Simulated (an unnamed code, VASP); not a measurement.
# One calculation of Al3Co2Ni, two programs

```
Al Co Ni
1.0
     2.88031    0.00000    0.00000
     0.00000    2.88031    0.00000
     0.00000    0.00000    8.55672
Al Co Ni
3 2 1
Direct
  0.00000 0.00000 0.82972
  0.00000 0.00000 0.50000
  0.00000 0.00000 0.17028
  0.50000 0.50000 0.66702
  0.50000 0.50000 0.33298
  0.50000 0.50000 0.00000
```

Alike in both runs: functional PBE; k mesh 6 × 6 × 2; occupations gaussian, width 0.1 eV; collinear spin.

The unnamed code relaxed the structure, and its values are those at the end. VASP's run is a single point on that final structure, the one shown.

|  | VASP | unnamed code |
| --- | --- | --- |
| version | VASP 6.6.1 | unnamed code |
| potentials or method | VASP PAW PBE potentials, release 64 (Al, Co, Ni) | scalar-relativistic, plane waves, PAW |
| plane-wave cutoff (eV) | 600 | 420 |
| valence electrons in the cell | 37 | 61 |

The unnamed code gave:

```
gap on the k mesh at the Fermi level (eV)                     : none
pressure (GPa)                                                : 0.0
rms of the force components (eV/Å)                            : 0.002
net moment per atom (μB)                                      : 0.15
size of the moment on the site where the two differ most (μB) : 0.47
```

Which values does VASP return?

gap on the k mesh at the Fermi level (eV): none; pressure (GPa): -0.1; rms of the force components (eV/Å): 0.003; net moment per atom (μB): 0.15; size of the moment on the site where the two differ most (μB): 0.46.

Site moments also hang on the region over which each program counts them. A gap of «none» marks a metal or a gap that the smearing closes. VASP's potentials hold 37 valence electrons a cell and the unnamed code's 61, so a difference there can come from the potentials and not from the codes.

The k mesh is coarse, so the values compare programs but aren't converged.

Time and hardware:

|  | unnamed code | VASP |
| --- | --- | --- |
| wall time | 34 s | not given |
| run on | 1 thread | 1 core |
| processor | Intel Xeon Platinum 8488C (Sapphire Rapids) | virtual AMD Turin |
| launch command | `dft run input.yaml --threads 1 --pin off --max-ram 2560MiB --backend cpu --events-out ev --progress --plain --runs-dir out` | `mpirun -np 1 vasp_std > vasp.out` |

Each time is that of a single run on a shared host, so it is rough. The unnamed code's time covers its whole relaxation, of 5 steps. The unnamed code was a development build.
